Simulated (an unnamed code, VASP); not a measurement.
## NaTlTe2: VASP beside the unnamed code

POSCAR

```
NaTlTe2
1.0
    4.6345929456      0.0000000000      0.0000000000
    0.0000000000      4.6345929456      0.0000000000
    0.0000000000      0.0000000000      7.4229362640
Na Te Tl
1 2 1
Direct
    0.0000000000      0.0000000000      0.0000000000
    0.0000000000      0.5000000000      0.2685705920
    0.5000000000      0.0000000000      0.7314294080
    0.5000000000      0.5000000000      0.5000000000
```

File INCAR.step1:

```
PREC = Accurate
ENCUT = 520
ISMEAR = -1
SIGMA = 0.02
LREAL = False
LASPH = True
NELM = 80
NBANDS = 24
GGA = PE
ALGO = Normal
EDIFF = 1E-4
LWAVE = True
LCHARG = False
```

INCAR.step2

```
PREC = Accurate
ENCUT = 520
EDIFF = 1E-6
ISMEAR = -1
SIGMA = 0.02
LREAL = False
LASPH = True
NELM = 80
ALGO = Normal
ISIF = 2
LWAVE = False
LCHARG = False
METAGGA = R2SCAN
LMIXTAU = True
NBANDS = 24
ISTART = 1
```

The input KPOINTS:

```
Automatic mesh
0
Gamma
  4 4 4
```

Input for the unnamed code:

```yaml
crystal:
  lattice:
    - [4.6345929456, 0.0, 0.0]
    - [0.0, 4.6345929456, 0.0]
    - [0.0, 0.0, 7.422936264]
  atoms:
    - { symbol: Na, position: [0.0, 0.0, 0.0] }
    - { symbol: Te, position: [0.0, 0.5, 0.268570592] }
    - { symbol: Tl, position: [0.5, 0.5, 0.5] }
    - { symbol: Te, position: [0.5, 0.0, 0.731429408] }
kpoints:
  mp_grid: { grid: [4, 4, 4] }
hamiltonian:
  xc: r2scan
scf:
  occupations: { method: fermi_dirac, width: 0.02 }
  n_extra_bands: 5
output:
  forces: true
  stress: true
  eigenvalues: true
```

Alike in both runs: task single point; functional r2SCAN; k mesh 4 × 4 × 4; occupations fermi-dirac, width 0.02 eV; no spin polarisation.

|  | VASP | unnamed code |
| --- | --- | --- |
| version | VASP 6.6.1 | unnamed code |
| potentials or method | VASP PAW PBE potentials, release 64 (Na_pv, Te, Tl_d) | plane waves, PAW |
| plane-wave cutoff (eV) | 520 | 500 |
| valence electrons in the cell | 32 | 54 |

The unnamed code gave:

- pressure (GPa): 0.1
- rms of the force components (eV/Å): 0.001

Problem. What did VASP give for the same quantities?

Solution. Pressure (GPa): 0.1; rms of the force components (eV/Å): 0.005.

VASP's potentials were made for PBE, not for r2SCAN. VASP's potentials hold 32 valence electrons a cell and the unnamed code's 54, so a difference there can come from the potentials and not from the codes.

Neither program's run includes spin-orbit coupling.

Cost of the runs:

|  | VASP | unnamed code |
| --- | --- | --- |
| wall time | not given | 7.2 s |
| run on | 1 core | 2 threads |
| processor | virtual AMD Turin | Arm Neoverse V2 |
| launch command | `mpirun -np 1 vasp_std > vasp.out` | `dft run input.yaml --threads 2 --pin off --max-ram 2764MiB --backend cpu --events-out ev --progress --plain --runs-dir out` |

Each time is that of a single run on a shared host, so it is rough. A run may also have computed things that aren't shown. The unnamed code was a development build.
